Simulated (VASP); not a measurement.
# ZrTi5C6 (P4/mmm) in VASP: single point with PBE

Aim: the single point of ZrTi5C6 with PBE.

Program: VASP 6.6.1. These are calculated values, not measurements. Logs are shortened: lines on timing, memory, paths and dates and some standing lists are left out, and cuts for length are marked.

## Step 1: The cell of the first run

Symmetry: P4/mmm, No. 123, tetragonal system. Conventional cell: a = 3.124 Å, b = 3.124 Å, c = 13.180 Å, α = 90.00°, β = 90.00°, γ = 90.00°. Zr (site symmetry 4/mmm) has 6 C at 2.21 to 2.31 Å within 2.9 Å. Within 2.8 Å of Ti (site symmetry 4mm) lie 6 C at 2.13 to 2.21 Å. Within 2.8 Å of Ti (site symmetry 4mm) lie 6 C at 2.13 to 2.30 Å. Ti (site symmetry 4/mmm) has 6 C at 2.15 to 2.21 Å within 2.8 Å. Within 2.8 Å of C (site symmetry 4mm) lie 5 Ti at 2.13 to 2.21 Å and 1 Zr at 2.31 Å. C (site symmetry 4/mmm) has 4 Zr at 2.21 Å and 2 Ti at 2.30 Å within 2.9 Å. C (site symmetry 4mm) has 6 Ti at 2.13 to 2.21 Å within 2.8 Å. Within 2.8 Å of C (site symmetry 4/mmm) lie 6 Ti at 2.14 to 2.21 Å.

## Step 2: Single point, PBE

Contents of INCAR:

```
SYSTEM = ZrTi5C6
PREC = Accurate ; ENCUT = 520
EDIFF = 1E-6 ; ISMEAR = 0
SIGMA = 0.1 ; LREAL = .FALSE.
LASPH = .TRUE. ; NELM = 100
ALGO = Normal ; ISIF = 2
LWAVE = .FALSE. ; LCHARG = .TRUE.
GGA = PE ; LELF = .TRUE.
LVHAR = .TRUE. ; NBANDS = 60
```

Contents of KPOINTS:

```
regular mesh
0
G
  12 12 4
  0 0 0
```

Contents of POSCAR:

```
ZrTi5C6
1.0
    3.1239200658      0.0000000000      0.0000000000
    0.0000000000      3.1239200658      0.0000000000
    0.0000000000      0.0000000000     13.1798730865
Zr Ti C
1 5 6
Direct
    0.0000000000      0.0000000000      0.0000000000
    0.0000000000      0.0000000000      0.6626395583
    0.5000000000      0.5000000000      0.8251531163
    0.5000000000      0.5000000000      0.1748468837
    0.0000000000      0.0000000000      0.3373604417
    0.5000000000      0.5000000000      0.5000000000
    0.0000000000      0.0000000000      0.8245727341
    0.5000000000      0.5000000000      0.0000000000
    0.0000000000      0.0000000000      0.1754272659
    0.5000000000      0.5000000000      0.3366852662
    0.0000000000      0.0000000000      0.5000000000
    0.5000000000      0.5000000000      0.6633147338
```

Potentials or basis: VASP PAW PBE potentials, release 64 (Zr_sv, Ti_sv, C).

Run with:

```
$ cat potpaw_PBE.64/Zr_sv/POTCAR potpaw_PBE.64/Ti_sv/POTCAR potpaw_PBE.64/C/POTCAR > POTCAR
$ mpirun -np 1 vasp_std > vasp.out
```

OUTCAR:

```text
SYSTEM = ZrTi5C6
   PREC = Accurate
   ENCUT = 520
   EDIFF = 1E-6
   ISMEAR = 0
   LREAL = .FALSE.
   LASPH = .TRUE.
   NELM = 100
   ISIF = 2
   GGA = PE

 ion  position               nearest neighbor table
   1  0.000  0.000  0.000-   8 2.21   8 2.21   8 2.21   8 2.21   9 2.31   7 2.31   4 3.19   4 3.19
                             3 3.19   4 3.19   3 3.19   3 3.19   4 3.19   3 3.19
   2  0.000  0.000  0.663-   7 2.13  11 2.14  12 2.21  12 2.21  12 2.21  12 2.21
   3  0.500  0.500  0.825-  12 2.13   7 2.21   7 2.21   7 2.21   7 2.21   8 2.30   1 3.19   1 3.19
                             1 3.19   1 3.19
   4  0.500  0.500  0.175-  10 2.13   9 2.21   9 2.21   9 2.21   9 2.21   8 2.30   1 3.19   1 3.19
                             1 3.19   1 3.19
   5  0.000  0.000  0.337-   9 2.13  11 2.14  10 2.21  10 2.21  10 2.21  10 2.21
   6  0.500  0.500  0.500-  10 2.15  12 2.15  11 2.21  11 2.21  11 2.21  11 2.21
   7  0.000  0.000  0.825-   2 2.13   3 2.21   3 2.21   3 2.21   3 2.21   1 2.31
   8  0.500  0.500  0.000-   1 2.21   1 2.21   1 2.21   1 2.21   4 2.30   3 2.30
   9  0.000  0.000  0.175-   5 2.13   4 2.21   4 2.21   4 2.21   4 2.21   1 2.31
  10  0.500  0.500  0.337-   4 2.13   6 2.15   5 2.21   5 2.21   5 2.21   5 2.21
  11  0.000  0.000  0.500-   2 2.14   5 2.14   6 2.21   6 2.21   6 2.21   6 2.21
  12  0.500  0.500  0.663-   3 2.13   6 2.15   2 2.21   2 2.21   2 2.21   2 2.21

  LATTYP: Found a simple tetragonal cell.
 ALAT       =     3.1239200658
 C/A-ratio  =     4.2190173913

  Lattice vectors:

 A1 = (   3.1239200658,   0.0000000000,   0.0000000000)
 A2 = (   0.0000000000,   3.1239200658,   0.0000000000)
 A3 = (   0.0000000000,   0.0000000000,  13.1798730865)

Analysis of symmetry for initial positions (statically):
=====================================================================
 Subroutine PRICEL returns:
 Original cell was already a primitive cell.

 Routine SETGRP: Setting up the symmetry group for a
 simple tetragonal supercell.

 Subroutine GETGRP returns: Found 16 space group operations
 (whereof 16 operations were pure point group operations)
 out of a pool of 16 trial point group operations.

The static configuration has the point symmetry D_4h.

Analysis of symmetry for dynamics (positions and initial velocities):
=====================================================================
 Subroutine PRICEL returns:
 Original cell was already a primitive cell.

 Routine SETGRP: Setting up the symmetry group for a
 simple tetragonal supercell.

 Subroutine GETGRP returns: Found 16 space group operations
 (whereof 16 operations were pure point group operations)
 out of a pool of 16 trial point group operations.

The dynamic configuration has the point symmetry D_4h.

 Subroutine INISYM returns: Found 16 space group operations
 (whereof 16 operations are pure point group operations),
 and found     1 'primitive' translations

----------------------------------------------------------------------------------------

                                     Primitive cell

  volume of cell :     128.6208

  direct lattice vectors                    reciprocal lattice vectors
     3.123920066  0.000000000  0.000000000     0.320110623  0.000000000  0.000000000
     0.000000000  3.123920066  0.000000000     0.000000000  0.320110623  0.000000000
     0.000000000  0.000000000 13.179873087     0.000000000  0.000000000  0.075873265

  length of vectors
     3.123920066  3.123920066 13.179873087     0.320110623  0.320110623  0.075873265

  position of ions in fractional coordinates (direct lattice)
     0.000000000  0.000000000  0.000000000
     0.000000000  0.000000000  0.662639558
     0.500000000  0.500000000  0.825153116
     0.500000000  0.500000000  0.174846884
     0.000000000  0.000000000  0.337360442
     0.500000000  0.500000000  0.500000000
     0.000000000  0.000000000  0.824572734
     0.500000000  0.500000000  0.000000000
     0.000000000  0.000000000  0.175427266
     0.500000000  0.500000000  0.336685266
     0.000000000  0.000000000  0.500000000
     0.500000000  0.500000000  0.663314734

  ion indices of the primitive-cell ions
   primitive index   ion index
                 1           1
                 2           2
                 3           3
                 4           4
                 5           5
                 6           6
                 7           7
                 8           8
                 9           9
                10          10
                11          11
                12          12

----------------------------------------------------------------------------------------

 KPOINTS: regular mesh

Automatic generation of k-mesh.
 Grid dimensions read from file:
 generate k-points for:   12   12    4

 Generating k-lattice:

  Cartesian coordinates                     Fractional coordinates (reciprocal lattice)
     0.026675885  0.000000000  0.000000000     0.083333333  0.000000000  0.000000000
     0.000000000  0.026675885  0.000000000     0.000000000  0.083333333  0.000000000
     0.000000000  0.000000000  0.018968316     0.000000000  0.000000000  0.250000000

  Length of vectors
     0.026675885  0.026675885  0.018968316

  Shift w.r.t. Gamma in fractional coordinates (k-lattice)
     0.000000000  0.000000000  0.000000000

 Subroutine IBZKPT returns following result:
 ===========================================

 Found     84 irreducible k-points:

 Following reciprocal coordinates:
            Coordinates               Weight
  0.000000  0.000000  0.000000      1.000000
  0.083333  0.000000  0.000000      4.000000
  0.166667  0.000000  0.000000      4.000000
  0.250000  0.000000  0.000000      4.000000
  0.333333  0.000000  0.000000      4.000000
  0.416667  0.000000  0.000000      4.000000
[... 16 lines left out ...]
  0.333333  0.333333  0.000000      4.000000
  0.416667  0.333333  0.000000      8.000000
 [... further k-points ...]
   k-points           NKPTS =     84   k-points in BZ     NKDIM =     84   number of bands    NBANDS=     60
   number of dos      NEDOS =    301   number of ions     NIONS =     12
   total plane-waves  NPLWV =  56448
   dimension x,y,z NGX =    24 NGY =   24 NGZ =   98
   dimension x,y,z NGXF=    48 NGYF=   48 NGZF=  196
   ions per type =               1   5   6
   NGX,Y,Z   is equivalent  to a cutoff of  12.77, 12.77, 12.36 a.u.
   NGXF,Y,Z  is equivalent  to a cutoff of  25.54, 25.54, 24.72 a.u.
 SYSTEM =  ZrTi5C6
   PREC   = accura    normal or accurate (medium, high low for compatibility)
   ISTART =      0    job   : 0-new  1-cont  2-samecut
   ICHARG =      2    charge: 1-file 2-atom 10-const
   ISPIN  =      1    spin polarized calculation?
   LNONCOLLINEAR =      F non collinear calculations
   LSORBIT =      F    spin-orbit coupling
   LASPH  =      T    aspherical Exc in radial PAW
   ENCUT  =  520.0 eV  38.22 Ry    6.18 a.u.   5.81  5.81 24.51*2*pi/ulx,y,z
   NELM   =    100;   NELMIN=  2; NELMDL= -5     # of ELM steps
   EDIFF  = 0.1E-05   stopping-criterion for ELM
   LREAL  =      F    real-space projection
   EDIFFG = 0.1E-04   stopping-criterion for IOM
   NSW    =      0    number of steps for IOM
   IBRION =     -1    ionic relax: 0-MD 1-quasi-New 2-CG
   NFREE  =      0    steps in history (QN), initial steepest desc. (CG)
   ISIF   =      2    stress and relaxation
   ISYM   =      2    0-nonsym 1-usesym 2-fastsym
   POTIM  = 0.5000    time-step for ionic-motion
   TEBEG  =    0.0;   TEEND  =   0.0 temperature during run
   PSTRESS=    0.0 pullay stress
   NELECT =      96.0000    total number of electrons
   NUPDOWN=      -1.0000    fix difference up-down
   EMIN   =  10.00;   EMAX   =-10.00  energy-range for DOS
   EFERMI =   0.00;   METHOD = LEGACY
   ISMEAR =     0;   SIGMA  =   0.10  broadening in eV -4-tet -1-fermi 0-gaus
   EFERMI_NEDOS =   21; number of points for ismear=-14 and -15
   IALGO  =     38    algorithm
   IMIX   =      4    mixing-type and parameters
     AMIX     =   0.40;   BMIX     =  1.00
     AMIX_MAG =   1.60;   BMIX_MAG =  1.00
  volume/ion in A,a.u.               =      10.72        72.33
  Fermi-wavevector in a.u.,A,eV,Ry     =   1.485006  2.806255 30.004152  2.205243
  Thomas-Fermi vector in A             =   2.598472
   LORBIT       =      0    0 simple, 1 ext, 2 COOP (PROOUT), +10 PAW based schemes
   GGA     = PE    functional components
   LHFCALC =     F    Hartree Fock is set to
   AEXX    =    0.0000 exact exchange contribution
   IVDW    =     0    specifies the selected vdW correction
   LEPSILON=     F    determine dielectric tensor
   LRPA    =     F    only Hartree local field effects (RPA)
 non-spin polarized calculation
 Gauss-broadening in eV      SIGMA  =   0.10
  energy-cutoff  :      520.00
  volume of cell :      128.62
 maximum number of plane-waves:      3512
 NGX is ok and might be reduce to    24

 number of electron      95.9999996 magnetization

 Free energy of the ion-electron system (eV)
  ---------------------------------------------------
  ext. energy  EPLUGINS =         0.00000000
  ---------------------------------------------------
  free energy    TOTEN  =      -112.40652120 eV

  energy without entropy =     -112.39607812  energy(sigma->0) =     -112.40129966

 E-fermi :   9.3654     XC(G=0): -12.5375

 val. band max:        9.3642793996   @ k =   0.0833   0.0000   0.2500
 cond. band min:       9.3675372827   @ k =   0.0833   0.0000   0.5000
 fundamental gap:      0.0032578831
 Fermi energy:         9.3654258329

 k-point     1 :       0.0000    0.0000    0.0000
  band No.  band energies     occupation
      1     -47.3508      2.00000
      2     -47.3475      2.00000
      3     -47.3192      2.00000
      4     -47.2771      2.00000
      5     -47.2568      2.00000
      6     -38.2150      2.00000
[... 52 lines left out ...]
     59      11.1190      0.00000
     60      11.3389      0.00000

 k-point     2 :       0.0833    0.0000    0.0000
  band No.  band energies     occupation
      1     -47.3487      2.00000
      2     -47.3458      2.00000
      3     -47.3175      2.00000
      4     -47.2764      2.00000
      5     -47.2568      2.00000
      6     -38.2100      2.00000
[... 1383 lines left out ...]
      4     -47.2537      2.00000
      5     -47.2528      2.00000
      6     -38.0885      2.00000
[... 52 lines left out ...]
     59      12.5956      0.00000
     60      12.6347      0.00000

 [... further k-points ...]
[... 5 lines left out ...]
  --------------------------------------------------------------------------------------
  -------------------------------------------------------------------------------------
  Total        0.1691168      0.1691168      0.1961684      0.0000000      0.0000000      0.0000000
  in kB        2.1066203      2.1066203      2.4435913      0.0000000      0.0000000      0.0000000
  external PRESSURE =       2.2189440 kB  Pullay stress =       0.0000000 kB

 VOLUME and BASIS-vectors are now :
 -----------------------------------------------------------------------------
  energy-cutoff  :      520.00
  volume of cell :      128.62
      direct lattice vectors                 reciprocal lattice vectors
     3.123920066  0.000000000  0.000000000     0.320110623  0.000000000  0.000000000
     0.000000000  3.123920066  0.000000000     0.000000000  0.320110623  0.000000000
     0.000000000  0.000000000 13.179873087     0.000000000  0.000000000  0.075873265

 POSITION                                       TOTAL-FORCE (eV/Angst)
 -----------------------------------------------------------------------------------
      0.00000      0.00000      0.00000         0.000000      0.000000     -0.000000
      0.00000      0.00000      8.73351         0.000000      0.000000     -0.000101
      1.56196      1.56196     10.87541         0.000000      0.000000      0.004465
      1.56196      1.56196      2.30446        -0.000000     -0.000000     -0.004465
      0.00000      0.00000      4.44637         0.000000      0.000000      0.000101
      1.56196      1.56196      6.58994         0.000000      0.000000     -0.000000
      0.00000      0.00000     10.86776         0.000000      0.000000      0.002865
      1.56196      1.56196      0.00000         0.000000      0.000000     -0.000000
      0.00000      0.00000      2.31211         0.000000      0.000000     -0.002865
      1.56196      1.56196      4.43747         0.000000      0.000000      0.003612
      0.00000      0.00000      6.58994         0.000000      0.000000     -0.000000
      1.56196      1.56196      8.74240         0.000000      0.000000     -0.003612
 -----------------------------------------------------------------------------------
    total drift:                                0.000000     -0.000000      0.000000

  FREE ENERGIE OF THE ION-ELECTRON SYSTEM (eV)
  ---------------------------------------------------
  free  energy   TOTEN  =      -112.4065212017 eV

  energy  without entropy=     -112.3960781232  energy(sigma->0) =     -112.40129966
```

Wall time 19 min (1 thread of Intel Xeon (Emerald Rapids), shared host); peak memory 0.58 GiB.

What came out:

- Free energy: -112.4065 eV
- Pressure: 0.2 GPa
- Largest force: 0.004 eV/Å
- Band gap on the k mesh: zero (bands 48 and 49 overlap by 0.61 eV)

Forces in eV/Å, atoms in the order of the input:
```
Zr   0.000  0.000  0.000
Ti   0.000  0.000  0.000
Ti   0.000  0.000  0.004
Ti   0.000  0.000 -0.004
Ti   0.000  0.000  0.000
Ti   0.000  0.000  0.000
C    0.000  0.000  0.003
C    0.000  0.000  0.000
C    0.000  0.000 -0.003
C    0.000  0.000  0.004
C    0.000  0.000  0.000
C    0.000  0.000 -0.004
```
